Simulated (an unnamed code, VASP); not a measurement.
# Two plane-wave programs on NaH

```xyz
6
Lattice="0.0000 2.4155 -2.4155 4.8309 0.0000 0.0000 -2.4155 -4.8309 -2.4155" Properties=species:S:1:pos:R:3 pbc="T T T"
Na   -2.4155   -2.4155   -4.8309
Na    0.0000   -2.4155   -2.4155
Na    2.4155    0.0000   -2.4155
H     2.4155    0.0000    0.0000
H     2.4155   -2.4155   -2.4155
H     0.0000    0.0000   -2.4155
```

Alike in both runs: functional PBE; k mesh 8 × 8 × 8; occupations gaussian, width 0.02 eV; no spin polarisation.

The unnamed code relaxed the structure, and its values are those at the end. VASP's run is a single point on that final structure, the one shown.

```csv
,VASP,unnamed code
version,VASP 6.6.1,unnamed code
potentials or method,"VASP PAW PBE potentials, release 64 (Na_pv, H)","scalar-relativistic, plane waves, PAW"
plane-wave cutoff (eV),520,420
valence electrons in the cell,24,30
```

|  | VASP | unnamed code | unnamed code less VASP |
| --- | --- | --- | --- |
| gap on the k mesh at the Fermi level (eV) | 3.76 | 3.76 | +0.002 |
| least direct gap on the mesh (eV) | 3.93 | 3.93 | +0.002 |
| pressure (GPa) | 0.0 | 0.0 | +0.04 |

The functional is the same, so the differences come from potentials, cutoffs and numerics. VASP's potentials hold 24 valence electrons a cell and the unnamed code's 30, so a difference there can come from the potentials and not from the codes.

Time and hardware:

- unnamed code: 14 s of wall time on 1 thread of an Arm Neoverse V2, started by `dft run input.yaml --threads 1 --pin off --max-ram 2560MiB --backend cpu --events-out ev --progress --plain --runs-dir out`.

Each time is that of a single run on a shared host, so it is rough. The unnamed code's time covers its whole relaxation, of 2 steps. The unnamed code was a development build. These times show the scale of the cost.
